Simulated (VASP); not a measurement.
C: single point with LDA

The system is C, a slab with vacuum.

```
CELL_PARAMETERS angstrom
2.57700 0.00000 0.00000
-1.28850 2.23175 0.00000
0.00000 0.00000 28.00000
ATOMIC_POSITIONS crystal
C 0.33333 0.66667 0.50511
C 0.66667 0.33333 0.49489
```

* Program: VASP 6.6.1
* Task: single point
* Functional: LDA
* Potentials or basis: VASP PAW LDA potentials, release 64 (C)
* Cutoff: 520 eV
* k mesh: 21 × 21 × 1
* Occupations: gaussian, width 0.1 eV
* Spin: no spin polarisation
* Dipole correction: yes
* Further INCAR settings: ALGO = Normal; EDIFF = 1e-06; NBANDS = 11; NELMDL = -8

```
Largest force          : 4.940 eV/Å
Band gap on the k mesh : zero (filled and empty bands touch)
```

Forces on the atoms (eV/Å):
```
C    0.000  0.000 -4.940
C    0.000  0.000  4.940
```

Levels at points of the mesh, in eV from the Fermi level:
```tsv
k point	band 1	band 2	band 3	band 4	band 5	band 6	band 7	band 8	band 9
(0.00, 0.00, 0.00)	-17.89	-6.49	-2.30	-2.30	3.37	4.89	5.10	5.49	5.64
```

Wall time 99 s on 1 thread of Intel Xeon 8481C, on a shared host, peak memory 0.24 GiB.
